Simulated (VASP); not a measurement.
Write the native input for VASP 6.6.1 that does the following.

* Task: single point
* Functional: PBE
* Potentials or basis: VASP PAW PBE potentials, release 64 (Be, Cd, Se)
* Cutoff: 600 eV
* k mesh: 3 × 3 × 2
* Occupations: gaussian, width 0.15 eV
* Spin: no spin polarisation
* Dipole correction: no
* Further INCAR settings: ALGO = Normal; EDIFF = 1e-06; NBANDS = 26

The structure of Be2CdSe3 lies in POSCAR:

```
Be2CdSe3
1.0
    6.2555835601      0.0000000000      0.0000000000
   -3.1277917801      5.4174942786      0.0000000000
    0.0000000000      0.0000000000      3.6020664192
Be Cd Se
2 1 3
Direct
    0.3333333333      0.6666666667      0.0000000000
    0.6666666667      0.3333333333      0.0000000000
    0.0000000000      0.0000000000      0.5000000000
    0.5000000000      0.0000000000      0.5000000000
    0.0000000000      0.5000000000      0.5000000000
    0.5000000000      0.5000000000      0.5000000000
```

The cell was generated, and may not be a known phase.

The input as run:

INCAR

```
SYSTEM = Be2CdSe3
PREC = Accurate
ENCUT = 600
EDIFF = 1E-6
ISMEAR = 0
SIGMA = 0.15
LREAL = .FALSE.
LASPH = .TRUE.
NELM = 120
ALGO = Normal
ISIF = 2
LWAVE = .FALSE.
LCHARG = .TRUE.
GGA = PE
LELF = .TRUE.
LVHAR = .TRUE.
NBANDS = 26
GGA_COMPAT = .FALSE.
```

KPOINTS

```
Automatic mesh
0
G
  3 3 2
  0 0 0
```

Potentials or basis: VASP PAW PBE potentials, release 64 (Be, Cd, Se).

The run is started by

```console
$ cat potpaw_PBE.64/Be/POTCAR potpaw_PBE.64/Cd/POTCAR potpaw_PBE.64/Se/POTCAR > POTCAR
$ mpirun -np 1 vasp_std > vasp.out
```

Results of the run:

- Pressure: -0.1 GPa
- Band gap on the k mesh: zero (bands 17 and 18 overlap by 0.40 eV)

Caveat: the k points lie up to 0.87 Å⁻¹ apart, too coarse for converged energies, forces and pressures; semilocal functionals underestimate gaps, and a narrow one can read as zero.

Wall time 30 s on 1 thread of Intel(R) Xeon(R) Processor (Emerald Rapids) (shared host), peak memory 0.26 GiB.
